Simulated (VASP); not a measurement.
Input of a VASP 6.6.1 run:

File INCAR:

```
SYSTEM = Fe
ALGO = Normal
EDIFF = 1E-6
ENCUT = 600
GGA = CA
GGA_COMPAT = .False.
ISIF = 2
ISMEAR = -1
ISPIN = 2
LASPH = .True.
LCHARG = .True.
LELF = .True.
LMAXMIX = 4
LORBIT = 11
LREAL = .False.
LVHAR = .True.
LWAVE = .False.
MAGMOM = 2.19
NBANDS = 14
NELM = 200
PREC = Accurate
SIGMA = 0.05
```

The input KPOINTS:

```
k-points
0
Gamma
  22 22 22
  0 0 0
```

POSCAR

```
Fe
1.0
   -1.3753074488      1.3753074488      1.3753074488
    1.3753074488     -1.3753074488      1.3753074488
    1.3753074488      1.3753074488     -1.3753074488
Fe
1
Direct
    0.0000000000      0.0000000000      0.0000000000
```

Potentials or basis: VASP PAW LDA potentials, release 64 (Fe).

Run with:

```sh
$ cat potpaw_LDA.64/Fe/POTCAR > POTCAR
$ mpirun -np 1 vasp_std > vasp.out
```

(1) What does it give for the site moments?

(2) Estimate the pressure.

(3) Predict the net moment.

Answers

(1) Fe +1.92 μB.

(2) -1.2 GPa.

(3) 1.95 μB per cell.

The LDA single point behind this took 95 s of wall time on one MPI rank of Intel Xeon 8481C. The host was shared, so the time is rough.
